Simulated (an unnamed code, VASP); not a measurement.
**SiC in VASP and in the unnamed code**

Contents of POSCAR:

```
SiC
1.0
   -3.0759982064      0.0000000000      0.0000000000
   -1.5379991032     -2.6638925888      0.0000000000
   -0.3075998206      0.0000000000     10.0960000000
Si C
4 4
Direct
    0.2679583333      0.3333333333      0.6537500000
    0.3179583333      0.3333333333      0.1537500000
    0.5762916667      0.6666666667      0.9037500000
    0.6262916667      0.6666666667      0.4037500000
    0.2487083333      0.3333333333      0.8462500000
    0.2987083333      0.3333333333      0.3462500000
    0.6570416667      0.6666666667      0.0962500000
    0.6070416667      0.6666666667      0.5962500000
```

The input INCAR.step1:

```
SYSTEM = SiC
PREC = Accurate
ENCUT = 520
ISMEAR = 0
SIGMA = 0.05
LREAL = .FALSE.
LASPH = .TRUE.
NELM = 100
NBANDS = 26
GGA = PE
ALGO = Normal
EDIFF = 1E-4
LWAVE = .TRUE.
LCHARG = .FALSE.
```

INCAR.step2

```
SYSTEM = SiC
PREC = Accurate
ENCUT = 520
EDIFF = 1E-6
ISMEAR = 0
SIGMA = 0.05
LREAL = .FALSE.
LASPH = .TRUE.
NELM = 100
ALGO = Normal
ISIF = 2
LWAVE = .FALSE.
LCHARG = .TRUE.
METAGGA = R2SCAN
LMIXTAU = .TRUE.
LELF = .TRUE.
LVHAR = .TRUE.
NBANDS = 26
ISTART = 1
```

The input KPOINTS:

```
Automatic mesh
0
G
  8 8 3
  0 0 0
```

Input for the unnamed code:

```yaml
crystal:
  lattice:
    - [-3.0759982064, 0.0, 0.0]
    - [-1.5379991032, -2.6638925888, 0.0]
    - [-0.3075998206, 0.0, 10.096]
  atoms:
    - { symbol: Si, position: [0.2679583333, 0.3333333333, 0.65375] }
    - { symbol: Si, position: [0.3179583333, 0.3333333333, 0.15375] }
    - { symbol: Si, position: [0.5762916667, 0.6666666667, 0.90375] }
    - { symbol: Si, position: [0.6262916667, 0.6666666667, 0.40375] }
    - { symbol: C, position: [0.2487083333, 0.3333333333, 0.84625] }
    - { symbol: C, position: [0.2987083333, 0.3333333333, 0.34625] }
    - { symbol: C, position: [0.6570416667, 0.6666666667, 0.09625] }
    - { symbol: C, position: [0.6070416667, 0.6666666667, 0.59625] }
basis:
  ecutwfc: 500
kpoints:
  mp_grid: { grid: [8, 8, 3] }
hamiltonian:
  xc: r2scan
scf:
  occupations: { method: gaussian, width: 0.05 }
output:
  forces: true
  stress: true
  eigenvalues: true
```

Alike in both runs: task single point; functional r2SCAN; k mesh 8 × 8 × 3; occupations gaussian, width 0.05 eV; no spin polarisation.

|  | VASP | unnamed code |
| --- | --- | --- |
| version | VASP 6.6.1 | unnamed code |
| potentials or method | VASP PAW PBE potentials, release 64 (Si, C) | scalar-relativistic, plane waves, PAW |
| plane-wave cutoff (eV) | 520 | 500 |
| valence electrons in the cell | 32 | 32 |

```tsv
	VASP	unnamed code	unnamed code less VASP
gap on the k mesh at the Fermi level (eV)	2.78	2.77	-0.007
least direct gap on the mesh (eV)	4.55	4.54	-0.009
pressure (GPa)	-0.1	0.1	+0.18
traceless stress, the component that is largest in VASP (GPa)	4.72	4.70	-0.022
rms of the force components (eV/Å)	0.517	0.517	+0.0006
```

VASP's potentials were made for PBE, not for r2SCAN. Atom by atom the forces differ by 0.001 eV/Å (rms over components).

Time and hardware:

|  | VASP | unnamed code |
| --- | --- | --- |
| wall time | not given | 36 s |
| run on | 1 core | 2 threads |
| processor | Intel Xeon 8259CL | Intel Xeon at 2.5 GHz (Skylake/Cascade Lake) |
| launch command | `mpirun -np 1 vasp_std > vasp.out` | `dft run input.yaml --threads 2 --pin off --max-ram 5120MiB --backend cpu --events-out ev --progress --plain --runs-dir out` |

Each time is that of a single run on a host shared with other jobs, which can slow it. A run may also have computed things that aren't shown. The unnamed code was a development build. These times show the scale of the cost.
